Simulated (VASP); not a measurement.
Here is a VASP 6.6.1 calculation.

File INCAR:

```
  ALGO = Normal
  EDIFF = 1E-6
  ENCUT = 600
  GGA = PE
  GGA_COMPAT = F
  ISIF = 2
  ISMEAR = -1
  ISPIN = 2
  LASPH = T
  LCHARG = T
  LELF = T
  LMAXMIX = 4
  LORBIT = 11
  LREAL = F
  LVHAR = T
  LWAVE = F
  MAGMOM = 0 1 1
  NBANDS = 25
  NELM = 200
  PREC = Accurate
  SIGMA = 0.15
```

The input KPOINTS:

```
k-points
0
Gamma
  3 3 1
```

POSCAR

```
CdFe2
1.0
    3.6994560000     -0.0366160000     -0.0182280000
   -1.8814380000      3.0037690000     -0.0834550000
   -0.0297660000     -0.1745490000      5.9370660000
Cd Fe
1 2
Direct
    0.1031910000      0.3873590000      0.7319860000
    0.4084900000      1.0746610000      0.9752780000
    0.7815570000      0.7969580000      1.5421490000
```

Potentials or basis: VASP PAW PBE potentials, release 64 (Cd, Fe).

Command:

```sh
$ cat potpaw_PBE.64/Cd/POTCAR potpaw_PBE.64/Fe/POTCAR > POTCAR
$ mpirun -np 1 vasp_std > vasp.out
```

Predict the net moment.

5.11 μB per cell.

What does it give for the largest force?

8.891 eV/Å.

Predict the site moments.

Cd -0.09; Fe +2.79, +2.61 μB.

Stress tensor (GPa, compression positive):
```
 3.29  0.95  1.02
 0.95 35.94 19.75
 1.02 19.75 12.58
```

Caveat: the k points lie up to 1.06 Å⁻¹ apart, too coarse for converged energies, forces and pressures; forces of over 1 eV/Å act on the atoms, so gaps and moduli don't describe the material at rest.

The PBE single point behind this (3 atoms in its input) needed 81 s of wall time on one MPI rank of Intel Xeon 8481C. The host was shared with other jobs.
